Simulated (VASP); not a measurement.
# InTe4 (P-43m) in VASP: single point with PBE

Aim: the single point of InTe4 with PBE.

Program: VASP 6.6.1. These are calculated values, not measurements. Logs are shortened: lines on timing, memory, paths and dates and some standing lists are left out, and cuts for length are marked.

### Step 1. The cell of the first run

It takes space group P-43m (No. 215, cubic). The conventional cell has a = 5.543 Å, b = 5.543 Å, c = 5.543 Å, α = 90.00°, β = 90.00°, γ = 90.00°. Within 3.7 Å of In (site symmetry -43m) lie 4 Te at 2.83 Å. Within 3.7 Å of Te (site symmetry 3m) lie 1 In at 2.83 Å and 3 Te at 3.22 Å.

### Step 2. Single point, PBE

INCAR

```
SYSTEM = InTe4
PREC = Accurate ; ENCUT = 500
EDIFF = 1E-6 ; ISMEAR = 0
SIGMA = 0.2 ; LREAL = .False.
LASPH = .True. ; NELM = 120
ALGO = Normal ; ISIF = 2
LWAVE = .False. ; LCHARG = .False.
GGA = PE ; NBANDS = 26
GGA_COMPAT = .False.
```

KPOINTS

```
regular mesh
0
Gamma
  3 3 3
  0 0 0
```

POSCAR

```
InTe4
1.0
    5.5426949959      0.0000000000      0.0000000000
    0.0000000000      5.5426949959      0.0000000000
    0.0000000000      0.0000000000      5.5426949959
In Te
1 4
Direct
    0.0000000000      0.0000000000      0.0000000000
    0.7055536217      0.2944463783      0.7055536217
    0.2944463783      0.7055536217      0.7055536217
    0.2944463783      0.2944463783      0.2944463783
    0.7055536217      0.7055536217      0.2944463783
```

Potentials or basis: VASP PAW PBE potentials, release 64 (In_d, Te).

On the command line:

```bash
$ cat potpaw_PBE.64/In_d/POTCAR potpaw_PBE.64/Te/POTCAR > POTCAR
$ mpirun -np 1 vasp_std > vasp.out
```

OUTCAR:

```text
SYSTEM = InTe4
   PREC = Accurate
   ENCUT = 500
   EDIFF = 1E-6
   ISMEAR = 0
   LREAL = .False.
   LASPH = .True.
   NELM = 120
   ISIF = 2
   GGA = PE

 ion  position               nearest neighbor table
   1  0.000  0.000  0.000-   2 2.83   3 2.83   4 2.83   5 2.83
   2  0.706  0.294  0.706-   1 2.83   3 3.22   4 3.22   5 3.22
   3  0.294  0.706  0.706-   1 2.83   2 3.22   4 3.22   5 3.22
   4  0.294  0.294  0.294-   1 2.83   2 3.22   3 3.22   5 3.22
   5  0.706  0.706  0.294-   1 2.83   2 3.22   3 3.22   4 3.22

  LATTYP: Found a simple cubic cell.
 ALAT       =     5.5426949959

  Lattice vectors:

 A1 = (   5.5426949959,   0.0000000000,   0.0000000000)
 A2 = (   0.0000000000,   5.5426949959,   0.0000000000)
 A3 = (   0.0000000000,   0.0000000000,   5.5426949959)

Analysis of symmetry for initial positions (statically):
=====================================================================
 Subroutine PRICEL returns:
 Original cell was already a primitive cell.

 Routine SETGRP: Setting up the symmetry group for a
 simple cubic supercell.

 Subroutine GETGRP returns: Found 24 space group operations
 (whereof 24 operations were pure point group operations)
 out of a pool of 48 trial point group operations.

The static configuration has the point symmetry T_d .

Analysis of symmetry for dynamics (positions and initial velocities):
=====================================================================
 Subroutine PRICEL returns:
 Original cell was already a primitive cell.

 Routine SETGRP: Setting up the symmetry group for a
 simple cubic supercell.

 Subroutine GETGRP returns: Found 24 space group operations
 (whereof 24 operations were pure point group operations)
 out of a pool of 48 trial point group operations.

The dynamic configuration has the point symmetry T_d .

 Subroutine INISYM returns: Found 24 space group operations
 (whereof 24 operations are pure point group operations),
 and found     1 'primitive' translations

----------------------------------------------------------------------------------------

                                     Primitive cell

  volume of cell :     170.2797

  direct lattice vectors                    reciprocal lattice vectors
     5.542694996  0.000000000  0.000000000     0.180417649  0.000000000  0.000000000
     0.000000000  5.542694996  0.000000000     0.000000000  0.180417649  0.000000000
     0.000000000  0.000000000  5.542694996     0.000000000  0.000000000  0.180417649

  length of vectors
     5.542694996  5.542694996  5.542694996     0.180417649  0.180417649  0.180417649

  position of ions in fractional coordinates (direct lattice)
     0.000000000  0.000000000  0.000000000
     0.705553622  0.294446378  0.705553622
     0.294446378  0.705553622  0.705553622
     0.294446378  0.294446378  0.294446378
     0.705553622  0.705553622  0.294446378

  ion indices of the primitive-cell ions
   primitive index   ion index
                 1           1
                 2           2
                 3           3
                 4           4
                 5           5

----------------------------------------------------------------------------------------

 KPOINTS: regular mesh

Automatic generation of k-mesh.
 Grid dimensions read from file:
 generate k-points for:    3    3    3

 Generating k-lattice:

  Cartesian coordinates                     Fractional coordinates (reciprocal lattice)
     0.060139216  0.000000000  0.000000000     0.333333333  0.000000000  0.000000000
     0.000000000  0.060139216  0.000000000     0.000000000  0.333333333  0.000000000
     0.000000000  0.000000000  0.060139216     0.000000000  0.000000000  0.333333333

  Length of vectors
     0.060139216  0.060139216  0.060139216

  Shift w.r.t. Gamma in fractional coordinates (k-lattice)
     0.000000000  0.000000000  0.000000000

 Subroutine IBZKPT returns following result:
 ===========================================

 Found      4 irreducible k-points:

 Following reciprocal coordinates:
            Coordinates               Weight
  0.000000  0.000000  0.000000      1.000000
  0.333333  0.000000  0.000000      6.000000
  0.333333  0.333333  0.000000     12.000000
  0.333333  0.333333  0.333333      8.000000
   k-points           NKPTS =      4   k-points in BZ     NKDIM =      4   number of bands    NBANDS=     26
   number of dos      NEDOS =    301   number of ions     NIONS =      5
   total plane-waves  NPLWV =  64000
   dimension x,y,z NGX =    40 NGY =   40 NGZ =   40
   dimension x,y,z NGXF=    80 NGYF=   80 NGZF=   80
   ions per type =               1   4
   NGX,Y,Z   is equivalent  to a cutoff of  12.00, 12.00, 12.00 a.u.
   NGXF,Y,Z  is equivalent  to a cutoff of  23.99, 23.99, 23.99 a.u.
 SYSTEM =  InTe4
   PREC   = accura    normal or accurate (medium, high low for compatibility)
   ISTART =      0    job   : 0-new  1-cont  2-samecut
   ICHARG =      2    charge: 1-file 2-atom 10-const
   ISPIN  =      1    spin polarized calculation?
   LNONCOLLINEAR =      F non collinear calculations
   LSORBIT =      F    spin-orbit coupling
   LASPH  =      T    aspherical Exc in radial PAW
   ENCUT  =  500.0 eV  36.75 Ry    6.06 a.u.  10.11 10.11 10.11*2*pi/ulx,y,z
   NELM   =    120;   NELMIN=  2; NELMDL= -5     # of ELM steps
   EDIFF  = 0.1E-05   stopping-criterion for ELM
   LREAL  =      F    real-space projection
   EDIFFG = 0.1E-04   stopping-criterion for IOM
   NSW    =      0    number of steps for IOM
   IBRION =     -1    ionic relax: 0-MD 1-quasi-New 2-CG
   NFREE  =      0    steps in history (QN), initial steepest desc. (CG)
   ISIF   =      2    stress and relaxation
   ISYM   =      2    0-nonsym 1-usesym 2-fastsym
   POTIM  = 0.5000    time-step for ionic-motion
   TEBEG  =    0.0;   TEEND  =   0.0 temperature during run
   PSTRESS=    0.0 pullay stress
   NELECT =      37.0000    total number of electrons
   NUPDOWN=      -1.0000    fix difference up-down
   EMIN   =  10.00;   EMAX   =-10.00  energy-range for DOS
   EFERMI =   0.00;   METHOD = LEGACY
   ISMEAR =     0;   SIGMA  =   0.20  broadening in eV -4-tet -1-fermi 0-gaus
   EFERMI_NEDOS =   21; number of points for ismear=-14 and -15
   IALGO  =     38    algorithm
   IMIX   =      4    mixing-type and parameters
     AMIX     =   0.40;   BMIX     =  1.00
     AMIX_MAG =   1.60;   BMIX_MAG =  1.00
  volume/ion in A,a.u.               =      34.06       229.82
  Fermi-wavevector in a.u.,A,eV,Ry     =   0.984210  1.859887 13.179545  0.968669
  Thomas-Fermi vector in A             =   2.115426
   LORBIT       =      0    0 simple, 1 ext, 2 COOP (PROOUT), +10 PAW based schemes
   GGA     = PE    functional components
   LHFCALC =     F    Hartree Fock is set to
   AEXX    =    0.0000 exact exchange contribution
   IVDW    =     0    specifies the selected vdW correction
   LEPSILON=     F    determine dielectric tensor
   LRPA    =     F    only Hartree local field effects (RPA)
 non-spin polarized calculation
 Gauss-broadening in eV      SIGMA  =   0.20
  energy-cutoff  :      500.00
  volume of cell :      170.28
 maximum number of plane-waves:      4385
   NGX = 21   NGY = 21   NGZ = 21

 number of electron      36.9999996 magnetization

 Free energy of the ion-electron system (eV)
  ---------------------------------------------------
  ext. energy  EPLUGINS =         0.00000000
  ---------------------------------------------------
  free energy    TOTEN  =       -13.64838536 eV

  energy without entropy =      -13.55011118  energy(sigma->0) =      -13.59924827

 E-fermi :   5.1880     XC(G=0):  -9.0706

 val. band max:        5.1760766155   @ k =   0.0000   0.0000   0.0000
 cond. band min:       5.3576879331   @ k =   0.3333   0.3333   0.0000
 fundamental gap:      0.1816113176
 Fermi energy:         5.1880208314

 k-point     1 :       0.0000    0.0000    0.0000
  band No.  band energies     occupation
      1      -9.2505      2.00000
      2      -9.2505      2.00000
      3      -9.2505      2.00000
      4      -9.1494      2.00000
      5      -9.1494      2.00000
      6      -7.3606      2.00000
      7      -4.8098      2.00000
      8      -4.8098      2.00000
      9      -4.8098      2.00000
     10      -1.2312      2.00000
     11       1.7130      2.00000
     12       1.7130      2.00000
     13       3.0163      2.00000
     14       3.0163      2.00000
     15       3.0163      2.00000
     16       4.8362      1.98714
     17       4.8362      1.98714
     18       4.8362      1.98714
     19       5.1761      1.06731
     20       5.9527      0.00000
     21       5.9527      0.00000
     22       5.9527      0.00000
     23       8.5819      0.00000
     24       8.5819      0.00000
     25       8.5819      0.00000
     26      10.0555      0.00000

 k-point     2 :       0.3333    0.0000    0.0000
  band No.  band energies     occupation
      1      -9.2567      2.00000
      2      -9.2529      2.00000
      3      -9.2529      2.00000
      4      -9.1491      2.00000
      5      -9.1471      2.00000
      6      -7.0362      2.00000
      7      -5.5313      2.00000
      8      -4.7747      2.00000
      9      -4.7747      2.00000
     10      -0.3068      2.00000
     11       1.5281      2.00000
     12       2.0319      2.00000
     13       2.5172      2.00000
     14       2.6929      2.00000
     15       2.6929      2.00000
     16       3.9883      2.00000
     17       4.2584      2.00000
     18       4.8707      1.97517
     19       4.8707      1.97517
     20       5.7590      0.00005
     21       5.7590      0.00005
     22       7.4699      0.00000
     23       8.5985      0.00000
     24       9.6826      0.00000
     25       9.6826      0.00000
     26      10.5848      0.00000

 k-point     3 :       0.3333    0.3333    0.0000
  band No.  band energies     occupation
      1      -9.2633      2.00000
      2      -9.2543      2.00000
      3      -9.2538      2.00000
      4      -9.1480      2.00000
      5      -9.1456      2.00000
      6      -6.7665      2.00000
      7      -5.4390      2.00000
      8      -5.1840      2.00000
      9      -4.9120      2.00000
     10       0.0381      2.00000
     11       0.9856      2.00000
     12       2.0929      2.00000
     13       2.2124      2.00000
     14       3.0156      2.00000
     15       3.2289      2.00000
     16       3.2549      2.00000
     17       4.4886      2.00000
     18       4.5530      1.99999
     19       4.7796      1.99612
     20       5.3577      0.23025
     21       6.2953      0.00000
     22       7.9966      0.00000
     23       9.3182      0.00000
     24      10.2222      0.00000
     25      10.2779      0.00000
     26      11.4396      0.00000

 k-point     4 :       0.3333    0.3333    0.3333
  band No.  band energies     occupation
      1      -9.2619      2.00000
      2      -9.2574      2.00000
      3      -9.2574      2.00000
      4      -9.1455      2.00000
      5      -9.1455      2.00000
      6      -6.5892      2.00000
      7      -5.3865      2.00000
      8      -5.1225      2.00000
      9      -5.1225      2.00000
     10      -0.8046      2.00000
     11       1.2312      2.00000
     12       1.2312      2.00000
     13       1.6359      2.00000
     14       3.0920      2.00000
     15       4.0754      2.00000
     16       4.0754      2.00000
     17       5.1482      1.22194
     18       5.1482      1.22194
     19       5.7261      0.00014
     20       5.8568      0.00000
     21       5.8568      0.00000
     22       7.0665      0.00000
     23       9.7864      0.00000
     24       9.8688      0.00000
     25       9.8688      0.00000
     26      11.1078      0.00000

------------------------ aborting loop because EDIFF is reached ----------------------------------------

  FORCE on cell =-STRESS in cart. coord.  units (eV):
  Direction    XX          YY          ZZ          XY          YZ          ZX
  --------------------------------------------------------------------------------------
  -------------------------------------------------------------------------------------
  Total        0.2704043      0.2704043      0.2704043      0.0000000     -0.0000000     -0.0000000
  in kB        2.5442583      2.5442583      2.5442583      0.0000000     -0.0000000     -0.0000000
  external PRESSURE =       2.5442583 kB  Pullay stress =       0.0000000 kB

 VOLUME and BASIS-vectors are now :
 -----------------------------------------------------------------------------
  energy-cutoff  :      500.00
  volume of cell :      170.28
      direct lattice vectors                 reciprocal lattice vectors
     5.542694996  0.000000000  0.000000000     0.180417649  0.000000000  0.000000000
     0.000000000  5.542694996  0.000000000     0.000000000  0.180417649  0.000000000
     0.000000000  0.000000000  5.542694996     0.000000000  0.000000000  0.180417649

 POSITION                                       TOTAL-FORCE (eV/Angst)
 -----------------------------------------------------------------------------------
      0.00000      0.00000      0.00000        -0.000000      0.000000     -0.000000
      3.91067      1.63203      3.91067        -0.035338      0.035338     -0.035338
      1.63203      3.91067      3.91067         0.035338     -0.035338     -0.035338
      1.63203      1.63203      1.63203         0.035338      0.035338      0.035338
      3.91067      3.91067      1.63203        -0.035338     -0.035338      0.035338
 -----------------------------------------------------------------------------------
    total drift:                               -0.000000     -0.000000      0.000000

  FREE ENERGIE OF THE ION-ELECTRON SYSTEM (eV)
  ---------------------------------------------------
  free  energy   TOTEN  =       -13.6483853626 eV

  energy  without entropy=      -13.5501111753  energy(sigma->0) =      -13.59924827
```

Wall time 28 s (1 thread of Intel Xeon 8481C, shared host); peak memory 0.23 GiB.

What came out:

* Free energy: -13.6484 eV
* Pressure: 0.3 GPa
* Largest force: 0.061 eV/Å
* Band gap on the k mesh: zero (an odd number of electrons rules out a gap without spin polarisation)

Forces in eV/Å, atoms in the order of the input:
```
In   0.000  0.000  0.000
Te  -0.035  0.035 -0.035
Te   0.035 -0.035 -0.035
Te   0.035  0.035  0.035
Te  -0.035 -0.035  0.035
```

Caveat: the k points lie up to 0.38 Å⁻¹ apart, too coarse for converged energies and pressures of a metal; spin-orbit coupling is left out, which moves the levels of the heavy elements; an odd number of electrons without spin polarisation forces a metal; a magnetic or distorted state may lie lower.

The gap in the log of VASP goes by the Fermi energy; the results here count the filled bands.